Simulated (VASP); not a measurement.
# Ti6ZnO16 (a cell with a defect) in VASP: single point with PBE

Aim: the single point of Ti6ZnO16 (a cell with a defect) with PBE.

All numbers are computed with VASP 6.6.1; they aren't measurements. Logs are shortened: lines on timing, memory, paths and dates and some standing lists are left out, and cuts for length are marked.

**1. The cell of the first run**

The cell holds a defect, 23 atoms: a = 6.567 Å, b = 6.567 Å, c = 5.927 Å, α = 90.00°, β = 90.00°, γ = 90.00°.

**2. Single point, PBE**

INCAR

```
SYSTEM = Ti6ZnO16
PREC = Accurate
ENCUT = 520
EDIFF = 1E-6
ISMEAR = -1
SIGMA = 0.01
LREAL = .False.
LASPH = .True.
NELM = 120
ALGO = Normal
ISIF = 2
LWAVE = .False.
LCHARG = .False.
GGA = PE
NBANDS = 107
NELECT = 184.0
GGA_COMPAT = .False.
```

KPOINTS

```
Automatic mesh
0
Gamma
  1 1 1
  0.25 0.25 0.25
```

POSCAR

```
Ti6ZnO16
1.0
    4.6435389800      4.6435389800      0.0000000000
   -4.6435389800      4.6435389800      0.0000000000
    0.0000000000      0.0000000000      5.9273749100
Ti O Zn
6 16 1
Direct
    0.0142618316      0.5028524253      0.0134990973
    0.5075431933     -0.0004667190     -0.0018713694
    0.0044372253      0.0010866506      0.2539982877
   -0.0156788329      0.5021750088      0.4959757805
    0.4995984964     -0.0008386595      0.4996483586
    0.0032137427      0.0022305515      0.7543341671
    0.1877155890      0.5016095319      0.2502071745
    0.7015435225      0.0019243189      0.2446038742
    0.0038325793      0.1922291254      0.0025366287
    0.4870419360      0.7147042473     -0.0302628095
    0.0010757060      0.8067213812      0.0006569824
    0.4906756267      0.2740507888     -0.0235866028
    0.2989244571     -0.0025545574      0.2515765323
    0.8137027644      0.4962150406      0.2476484003
    0.1827150327      0.4983457948      0.7457378265
    0.7094817097      0.0008338604      0.7519383973
   -0.0011894286      0.1916831100      0.4961803269
    0.5077360611      0.7249875872      0.5201482675
   -0.0044354756      0.8059641733      0.4951053507
    0.5102041932      0.2852505293      0.5257957705
    0.2900275385     -0.0003598497      0.7426374951
    0.8137833649      0.4980780682      0.7505773085
    0.4978873614      0.4993009836      0.7480400482
```

Potentials or basis: VASP PAW PBE potentials, release 64 (Ti_sv, O, Zn).

On the command line:

```sh
$ cat potpaw_PBE.64/Ti_sv/POTCAR potpaw_PBE.64/O/POTCAR potpaw_PBE.64/Zn/POTCAR > POTCAR
$ mpirun -np 1 vasp_std > vasp.out
```

OUTCAR:

```text
SYSTEM = Ti6ZnO16
   PREC = Accurate
   ENCUT = 520
   EDIFF = 1E-6
   ISMEAR = -1
   LREAL = .False.
   LASPH = .True.
   NELM = 120
   ISIF = 2
   GGA = PE
   NELECT = 184.0

 ion  position               nearest neighbor table
   1  0.014  0.503  0.013-   7 1.81  14 1.91  15 1.93  11 2.00  22 2.04   9 2.04   4 2.87
   2  0.508  1.000  0.998-  12 1.81  10 1.88   8 1.94  16 1.97  13 2.03  21 2.08
   3  0.004  0.001  0.254-  17 1.90  19 1.92  13 1.93   9 1.95  11 1.97   8 1.99
   4  0.984  0.502  0.496-  14 1.85  22 1.88  15 1.97   7 1.98  19 2.00  17 2.04   1 2.87
   5  0.500  0.999  0.500-  18 1.81  20 1.89  13 1.97  21 1.99   8 2.01  16 2.03
   6  0.003  0.002  0.754-  21 1.88  16 1.93   9 1.93  11 1.94  17 1.97  19 2.01
   7  0.188  0.502  0.250-   1 1.81   4 1.98
   8  0.702  0.002  0.245-   2 1.94   3 1.99   5 2.01
   9  0.004  0.192  0.003-   6 1.93   3 1.95   1 2.04
  10  0.487  0.715  0.970-   2 1.88  23 1.93
  11  0.001  0.807  0.001-   6 1.94   3 1.97   1 2.00
  12  0.491  0.274  0.976-   2 1.81  23 2.01
  13  0.299  0.997  0.252-   3 1.93   5 1.97   2 2.03
  14  0.814  0.496  0.248-   4 1.85   1 1.91
  15  0.183  0.498  0.746-   1 1.93   4 1.97  23 2.07
  16  0.709  0.001  0.752-   6 1.93   2 1.97   5 2.03
  17  0.999  0.192  0.496-   3 1.90   6 1.97   4 2.04
  18  0.508  0.725  0.520-   5 1.81  23 2.01
  19  0.996  0.806  0.495-   3 1.92   4 2.00   6 2.01
  20  0.510  0.285  0.526-   5 1.89  23 1.93
  21  0.290  1.000  0.743-   6 1.88   5 1.99   2 2.08
  22  0.814  0.498  0.751-   4 1.88   1 2.04  23 2.07
  23  0.498  0.499  0.748-  20 1.93  10 1.93  12 2.01  18 2.01  15 2.07  22 2.07

  LATTYP: Found a simple tetragonal cell.
 ALAT       =     6.5669558029
 C/A-ratio  =     0.9026061828

  Lattice vectors:

 A1 = (   4.6435389800,   4.6435389800,   0.0000000000)
 A2 = (  -4.6435389800,   4.6435389800,   0.0000000000)
 A3 = (   0.0000000000,   0.0000000000,   5.9273749100)

Analysis of symmetry for initial positions (statically):
=====================================================================
 Subroutine PRICEL returns:
 Original cell was already a primitive cell.

 Routine SETGRP: Setting up the symmetry group for a
 simple tetragonal supercell.

 Subroutine GETGRP returns: Found  1 space group operations
 (whereof  1 operations were pure point group operations)
 out of a pool of 16 trial point group operations.

The static configuration has the point symmetry C_1 .

Analysis of symmetry for dynamics (positions and initial velocities):
=====================================================================
 Subroutine PRICEL returns:
 Original cell was already a primitive cell.

 Routine SETGRP: Setting up the symmetry group for a
 simple tetragonal supercell.

 Subroutine GETGRP returns: Found  1 space group operations
 (whereof  1 operations were pure point group operations)
 out of a pool of 16 trial point group operations.

The dynamic configuration has the point symmetry C_1 .

 Subroutine INISYM returns: Found  1 space group operations
 (whereof  1 operations are pure point group operations),
 and found     1 'primitive' translations

----------------------------------------------------------------------------------------

                                     Primitive cell

  volume of cell :     255.6175

  direct lattice vectors                    reciprocal lattice vectors
     4.643538980  4.643538980  0.000000000     0.107676495  0.107676495  0.000000000
    -4.643538980  4.643538980  0.000000000    -0.107676495  0.107676495  0.000000000
     0.000000000  0.000000000  5.927374910     0.000000000  0.000000000  0.168708748

  length of vectors
     6.566955803  6.566955803  5.927374910     0.152277559  0.152277559  0.168708748

  position of ions in fractional coordinates (direct lattice)
     0.014261832  0.502852425  0.013499097
     0.507543193  0.999533281  0.998128631
     0.004437225  0.001086651  0.253998288
     0.984321167  0.502175009  0.495975780
     0.499598496  0.999161341  0.499648359
     0.003213743  0.002230551  0.754334167
[... 15 lines left out ...]
     0.813783365  0.498078068  0.750577308
     0.497887361  0.499300984  0.748040048

  ion indices of the primitive-cell ions
   primitive index   ion index
                 1           1
                 2           2
                 3           3
                 4           4
                 5           5
                 6           6
[... 15 lines left out ...]
                22          22
                23          23

----------------------------------------------------------------------------------------

 KPOINTS: Automatic mesh

Automatic generation of k-mesh.
 Grid dimensions read from file:
 generate k-points for:    1    1    1

 Generating k-lattice:

  Cartesian coordinates                     Fractional coordinates (reciprocal lattice)
     0.107676495  0.107676495  0.000000000     1.000000000  0.000000000  0.000000000
    -0.107676495  0.107676495  0.000000000     0.000000000  1.000000000  0.000000000
     0.000000000  0.000000000  0.168708748     0.000000000  0.000000000  1.000000000

  Length of vectors
     0.152277559  0.152277559  0.168708748

  Shift w.r.t. Gamma in fractional coordinates (k-lattice)
     0.250000000  0.250000000  0.250000000

 Subroutine IBZKPT returns following result:
 ===========================================

 Found      4 irreducible k-points:

 Following reciprocal coordinates:
            Coordinates               Weight
  0.250000  0.250000  0.250000      2.000000
 -0.250000  0.250000  0.250000      2.000000
 -0.250000 -0.250000  0.250000      2.000000
  0.250000 -0.250000  0.250000      2.000000
   k-points           NKPTS =      4   k-points in BZ     NKDIM =      4   number of bands    NBANDS=    107
   number of dos      NEDOS =    301   number of ions     NIONS =     23
   total plane-waves  NPLWV = 120000
   dimension x,y,z NGX =    50 NGY =   50 NGZ =   48
   dimension x,y,z NGXF=   100 NGYF=  100 NGZF=   96
   ions per type =               6  16   1
   NGX,Y,Z   is equivalent  to a cutoff of  12.66, 12.66, 13.46 a.u.
   NGXF,Y,Z  is equivalent  to a cutoff of  25.32, 25.32, 26.93 a.u.
 SYSTEM =  Ti6ZnO16
   PREC   = accura    normal or accurate (medium, high low for compatibility)
   ISTART =      0    job   : 0-new  1-cont  2-samecut
   ICHARG =      2    charge: 1-file 2-atom 10-const
   ISPIN  =      1    spin polarized calculation?
   LNONCOLLINEAR =      F non collinear calculations
   LSORBIT =      F    spin-orbit coupling
   LASPH  =      T    aspherical Exc in radial PAW
   ENCUT  =  520.0 eV  38.22 Ry    6.18 a.u.  12.21 12.21 11.02*2*pi/ulx,y,z
   NELM   =    120;   NELMIN=  2; NELMDL= -5     # of ELM steps
   EDIFF  = 0.1E-05   stopping-criterion for ELM
   LREAL  =      F    real-space projection
   EDIFFG = 0.1E-04   stopping-criterion for IOM
   NSW    =      0    number of steps for IOM
   IBRION =     -1    ionic relax: 0-MD 1-quasi-New 2-CG
   NFREE  =      0    steps in history (QN), initial steepest desc. (CG)
   ISIF   =      2    stress and relaxation
   ISYM   =      2    0-nonsym 1-usesym 2-fastsym
   POTIM  = 0.5000    time-step for ionic-motion
   TEBEG  =    0.0;   TEEND  =   0.0 temperature during run
   PSTRESS=    0.0 pullay stress
   NELECT =     184.0000    total number of electrons
   NUPDOWN=      -1.0000    fix difference up-down
   EMIN   =  10.00;   EMAX   =-10.00  energy-range for DOS
   EFERMI =   0.00;   METHOD = LEGACY
   ISMEAR =    -1;   SIGMA  =   0.01  broadening in eV -4-tet -1-fermi 0-gaus
   EFERMI_NEDOS =   21; number of points for ismear=-14 and -15
   IALGO  =     38    algorithm
   IMIX   =      4    mixing-type and parameters
     AMIX     =   0.40;   BMIX     =  1.00
     AMIX_MAG =   1.60;   BMIX_MAG =  1.00
  volume/ion in A,a.u.               =      11.11        75.00
  Fermi-wavevector in a.u.,A,eV,Ry     =   1.467182  2.772571 29.288204  2.152622
  Thomas-Fermi vector in A             =   2.582830
   LORBIT       =      0    0 simple, 1 ext, 2 COOP (PROOUT), +10 PAW based schemes
   GGA     = PE    functional components
   LHFCALC =     F    Hartree Fock is set to
   AEXX    =    0.0000 exact exchange contribution
   IVDW    =     0    specifies the selected vdW correction
   LEPSILON=     F    determine dielectric tensor
   LRPA    =     F    only Hartree local field effects (RPA)
 non-spin polarized calculation
  energy-cutoff  :      520.00
  volume of cell :      255.62
 maximum number of plane-waves:      6869
 NGX is ok and might be reduce to    50
   NGX = 25   NGY = 25   NGZ = 23

 number of electron     184.0000004 magnetization

 Free energy of the ion-electron system (eV)
  ---------------------------------------------------
  ext. energy  EPLUGINS =         0.00000000
  ---------------------------------------------------
  free energy    TOTEN  =      -164.23871519 eV

  energy without entropy =     -164.23707151  energy(sigma->0) =     -164.23789335

 E-fermi :   3.3696     XC(G=0): -11.0385

 val. band max:        3.3305554717   @ k =  -0.2500  -0.2500   0.2500
 cond. band min:       3.4050670192   @ k =  -0.2500  -0.2500   0.2500
 fundamental gap:      0.0745115475
 Fermi energy:         3.3696037092

 k-point     1 :       0.2500    0.2500    0.2500
  band No.  band energies     occupation
      1     -53.9507      2.00000
      2     -53.8351      2.00000
      3     -53.2673      2.00000
      4     -53.2136      2.00000
      5     -53.0887      2.00000
      6     -53.0598      2.00000
[... 96 lines left out ...]
    103       6.6148      0.00000
    104       6.7624      0.00000

 k-point     2 :      -0.2500    0.2500    0.2500
  band No.  band energies     occupation
      1     -53.9507      2.00000
      2     -53.8351      2.00000
      3     -53.2673      2.00000
      4     -53.2136      2.00000
      5     -53.0887      2.00000
      6     -53.0598      2.00000
[... 96 lines left out ...]
    103       6.6172      0.00000
    104       6.7370      0.00000

 k-point     3 :      -0.2500   -0.2500    0.2500
  band No.  band energies     occupation
      1     -53.9507      2.00000
      2     -53.8351      2.00000
      3     -53.2673      2.00000
      4     -53.2136      2.00000
      5     -53.0887      2.00000
      6     -53.0598      2.00000
[... 96 lines left out ...]
    103       6.6169      0.00000
    104       6.7370      0.00000

 k-point     4 :       0.2500   -0.2500    0.2500
  band No.  band energies     occupation
      1     -53.9507      2.00000
      2     -53.8351      2.00000
      3     -53.2673      2.00000
      4     -53.2136      2.00000
      5     -53.0887      2.00000
      6     -53.0598      2.00000
[... 96 lines left out ...]
    103       6.6186      0.00000
    104       6.7621      0.00000
 [bands above 104 left out]

------------------------ aborting loop because EDIFF is reached ----------------------------------------

  FORCE on cell =-STRESS in cart. coord.  units (eV):
  Direction    XX          YY          ZZ          XY          YZ          ZX
  --------------------------------------------------------------------------------------
  -------------------------------------------------------------------------------------
  Total       47.6807125     46.8284096     44.4107804      0.3038512      0.6768124      0.6744332
  in kB      298.8565195    293.5143959    278.3610097      1.9045000      4.2421722      4.2272599
  external PRESSURE =     290.2439750 kB  Pullay stress =       0.0000000 kB

 VOLUME and BASIS-vectors are now :
 -----------------------------------------------------------------------------
  energy-cutoff  :      520.00
  volume of cell :      255.62
      direct lattice vectors                 reciprocal lattice vectors
     4.643538980  4.643538980  0.000000000     0.107676495  0.107676495  0.000000000
    -4.643538980  4.643538980  0.000000000    -0.107676495  0.107676495  0.000000000
     0.000000000  0.000000000  5.927374910     0.000000000  0.000000000  0.168708748

 POSITION                                       TOTAL-FORCE (eV/Angst)
 -----------------------------------------------------------------------------------
     -2.26879      2.40124      0.08001         0.040517     -0.099406     -0.135245
     -2.28458      6.99817      5.91628        -0.000594     -0.330962     -0.024510
      0.01556      0.02565      1.50554         0.016111     -0.042764     -0.082596
      2.23886      6.90260      2.93983         0.060660     -0.041350      0.036121
     -2.31974      6.95955      2.96160        -0.074865      0.285297     -0.074707
      0.00457      0.02528      4.47122         0.024847     -0.046819     -0.070481
[... 15 lines left out ...]
      1.46599      6.09168      4.44895        -0.022585      0.037317      0.013847
     -0.00656      4.63048      4.43391        -0.013439     -0.001315      0.010697
 -----------------------------------------------------------------------------------
    total drift:                               -0.000992      0.001040      0.001113

  FREE ENERGIE OF THE ION-ELECTRON SYSTEM (eV)
  ---------------------------------------------------
  free  energy   TOTEN  =      -164.2387151879 eV

  energy  without entropy=     -164.2370715106  energy(sigma->0) =     -164.23789335
```

Wall time 5.7 min (1 thread of Intel Xeon 8481C, shared host); peak memory 0.37 GiB.

Results:

```
Free energy   : -164.2387 eV
Largest force : 0.491 eV/Å
```

Forces in eV/Å, atoms in the order of the input:
```
Ti   0.041 -0.099 -0.135
Ti  -0.001 -0.331 -0.025
Ti   0.016 -0.043 -0.083
Ti   0.061 -0.041  0.036
Ti  -0.075  0.285 -0.075
Ti   0.025 -0.047 -0.070
O    0.093  0.061  0.149
O    0.055 -0.040  0.137
O   -0.024  0.023  0.000
O   -0.150  0.392  0.255
O   -0.012  0.023  0.079
O   -0.162  0.198 -0.021
O   -0.014  0.069 -0.056
O   -0.106 -0.014 -0.116
O    0.013  0.022 -0.002
O    0.015 -0.047  0.043
O   -0.059  0.042 -0.005
O    0.166 -0.239  0.024
O   -0.030  0.064  0.081
O    0.156 -0.383 -0.260
O    0.028  0.069  0.019
O   -0.023  0.037  0.014
Zn  -0.013 -0.001  0.011
```

Levels at points of the mesh, in eV from the Fermi level:
```csv
k point,band 88,band 89,band 90,band 91,band 92,band 93,band 94,band 95,band 96,band 97
"(0.25, 0.25, 0.25)",-0.48,-0.44,-0.36,-0.24,-0.11,0.12,2.04,2.20,2.25,2.45
```

Caveat: the cell carries a net charge on a neutralising background, which shifts energy and pressure; the cell is charged against a uniform background, so pressure and absolute levels hang on convention.
